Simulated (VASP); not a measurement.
# Al: single point with PBE

System: Al, a slab with vacuum.

```xyz
17
Lattice="5.7276 0.0000 0.0000 0.0000 5.7276 0.0000 0.0000 0.0000 18.0750" Properties=species:S:1:pos:R:3 pbc="T T T"
Al    1.4319    1.4319    1.0000
Al    4.2957    1.4319    1.0000
Al    1.4319    4.2957    1.0000
Al    4.2957    4.2957    1.0000
Al   -0.0070   -0.0051    3.0264
Al    2.8579   -0.0063    3.0271
Al   -0.0074    2.8560    3.0250
Al    2.8591    2.8563    3.0263
Al    1.3959    1.4023    5.1560
Al    4.2610    1.3950    5.2505
Al    1.4037    4.2656    5.0867
Al    4.2679    4.2573    5.1560
Al    0.0070   -0.0888    7.1646
Al    2.7766   -0.0897    7.1622
Al    0.0049    2.8661    7.1663
Al    2.7775    2.8681    7.1647
Al    4.2495    1.3828    8.8835
```

* Program: VASP 6.6.1
* Task: single point
* Functional: PBE
* Potentials or basis: VASP PAW PBE potentials, release 64 (Al)
* Cutoff: 400 eV
* k mesh: 3 × 3 × 1
* Occupations: fermi-dirac, width 0.15 eV
* Spin: no spin polarisation

```json
{
 "Largest force": "0.033 eV/Å",
 "Band gap on the k mesh": "zero (an odd number of electrons rules out a gap without spin polarisation)"
}
```

Forces in eV/Å, atoms in the order of the input:
```
Al  -0.002 -0.007 -0.024
Al   0.000  0.000  0.033
Al  -0.003 -0.003  0.014
Al  -0.007 -0.002 -0.024
Al   0.002 -0.005 -0.003
Al  -0.003 -0.003  0.002
Al   0.002  0.002 -0.007
Al  -0.005  0.002 -0.003
Al   0.006 -0.003  0.005
Al  -0.001 -0.001  0.005
Al   0.002  0.002  0.002
Al  -0.003  0.006  0.005
Al  -0.001  0.000 -0.001
Al   0.003  0.003 -0.001
Al   0.004  0.004  0.000
Al   0.000 -0.001 -0.001
Al   0.005  0.006 -0.003
```

Levels at points of the mesh, in eV from the Fermi level:
```
           k point  band 22  band 23  band 24  band 25  band 26  band 27  band 28  band 29  band 30  band 31
(0.00, 0.00, 0.00)    -1.02    -0.98    -0.94    -0.63    -0.63    -0.12    -0.04     0.22     0.27     0.74
```

Wall time 2.6 min on 1 thread of Intel Xeon 8481C (shared host), peak memory 0.44 GiB.

Caveat: the k points lie up to 0.37 Å⁻¹ apart, too coarse for converged energies and pressures of a metal; there is no dipole correction, which matters where the two faces differ.
